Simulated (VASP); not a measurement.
# BaTiO3: single point with PBEsol

BaTiO3:

```
CELL_PARAMETERS angstrom
2.82737 1.63238 2.31839
-2.82737 1.63238 2.31839
0.00000 -3.26476 2.31839
ATOMIC_POSITIONS crystal
Ba 0.00000 0.00000 0.00000
Ti 0.48450 0.48450 0.48450
O 0.50860 0.50860 0.01750
O 0.01750 0.50860 0.50860
O 0.50860 0.01750 0.50860
```

```
Program                : VASP 6.6.1
Task                   : single point
Functional             : PBEsol
Potentials or basis    : VASP PAW PBE potentials, release 64 (Ba_sv, Ti_sv, O_h)
Cutoff                 : 1340 eV
k mesh                 : 4 × 4 × 4, shifted
Occupations            : gaussian, width 0.01 eV
Spin                   : no spin polarisation
Dipole correction      : no
Further INCAR settings : ALGO = Normal; EDIFF = 1e-06; NBANDS = 28
```

```json
{"Pressure": "0.4 GPa", "Largest force": "0.170 eV/Å", "Band gap on the k mesh": "2.75 eV (least direct gap 3.04 eV)"}
```

Forces in eV/Å, atoms in the order of the input:
```
Ba   0.000  0.000 -0.120
Ti   0.000  0.000  0.170
O    0.000  0.075 -0.017
O   -0.065 -0.037 -0.017
O    0.065 -0.037 -0.017
```

Stress tensor (GPa, compression positive):
```
0.48 0.00 0.00
0.00 0.48 0.00
0.00 0.00 0.34
```

Levels at points of the mesh, in eV from the valence-band top:
```
           k point  band 17  band 18  band 19  band 20  band 21  band 22  band 23  band 24
(0.12, 0.12, 0.12)    -1.14    -0.76    -0.44    -0.44     2.93     2.93     2.96     5.27
```

Wall time 67 s on 1 thread of AMD EPYC 7R13 Processor (Zen 3), on a shared host, peak memory 0.33 GiB.

Caveat: the PAW data sets were made with another functional, which shifts forces and pressure a little; spin-orbit coupling is left out, which moves the levels of the heavy elements; a shifted mesh leaves out Γ, where band edges can lie. As with any semilocal functional, this PBEsol gap is likely too small.
